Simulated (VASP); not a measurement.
CaHg, 2 atoms in the cell. The typed cell holds 2 atoms: a = 3.755 Å, b = 3.755 Å, c = 3.755 Å, α = 90.00°, β = 90.00°, γ = 90.00°. 

```yaml
Program: VASP 6.6.1
Task: single point
Functional: r2SCAN
Potentials_or_basis: VASP PAW PBE potentials, release 64 (Ca_sv, Hg)
Cutoff: 520 eV
k_mesh: 5 × 5 × 5
Occupations: fermi-dirac, width 0.3 eV
Spin: no spin polarisation
Dipole_correction: no
Further_INCAR_settings: ALGO = Normal; EDIFF = 1e-06; NBANDS = 18
```

Potentials or basis: VASP PAW PBE potentials, release 64 (Ca_sv, Hg).

Launch:

```bash
$ cat potpaw_PBE.64/Ca_sv/POTCAR potpaw_PBE.64/Hg/POTCAR > POTCAR
$ cp INCAR.step1 INCAR
$ mpirun -np 1 vasp_std > vasp.out
$ cp INCAR.step2 INCAR
$ mpirun -np 1 vasp_std > vasp.out
```

Hardware: 1 thread of Intel(R) Xeon(R) 6975P-C (Granite Rapids) (shared host).

Question: Estimate the wall time of this run.

Answer: Run time: 82 s on 1 thread of Intel(R) Xeon(R) 6975P-C (Granite Rapids), on a shared host, peak memory 0.2 GiB. Counts: k points 63.
